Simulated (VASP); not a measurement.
Runs of VASP 6.6.1 on Cu3Te. Symmetry: Pm-3m, No. 221, cubic system. Conventional cell: a = 3.947 Å, b = 3.947 Å, c = 3.947 Å, α = 90.00°, β = 90.00°, γ = 90.00°. Within 3.7 Å of Cu (site symmetry 4/mmm) lie 8 Cu at 2.79 Å and 4 Te at 2.79 Å. Within 3.7 Å of Te (site symmetry m-3m) lie 12 Cu at 2.79 Å. 

```tsv
k mesh	gap on the mesh (eV)	pressure (GPa)
4 × 4 × 4	none	1.8
2 × 2 × 2	none	6.8
5 × 5 × 5	none	2.0
7 × 7 × 7	none	(a)
```

Alike in all rows: task single point; level PBE; potentials or basis VASP PAW PBE potentials, release 64 (Cu, Te); no spin polarisation; cell as given; cutoff (eV) 600; smearing methfessel-paxton 0.1 eV.

Fill in the values left out.

(a) 1.7.

Caveats: some runs use coarse meshes; spin-orbit coupling is left out, which moves the levels of the heavy elements.

A k mesh can miss the band edges, and the runs leave out spin-orbit coupling on Te.

A gap of «none» marks levels without a gap at the run's occupations.

Timing: 4 timed runs behind this (PBE single point; inputs of 4 atoms) took 13 to 53 s of wall time each, on one MPI rank of Intel Xeon (Emerald Rapids) or Intel Xeon 8481C. Launch command: `mpirun -np 1 vasp_std > vasp.out`. The hosts were shared with other jobs.
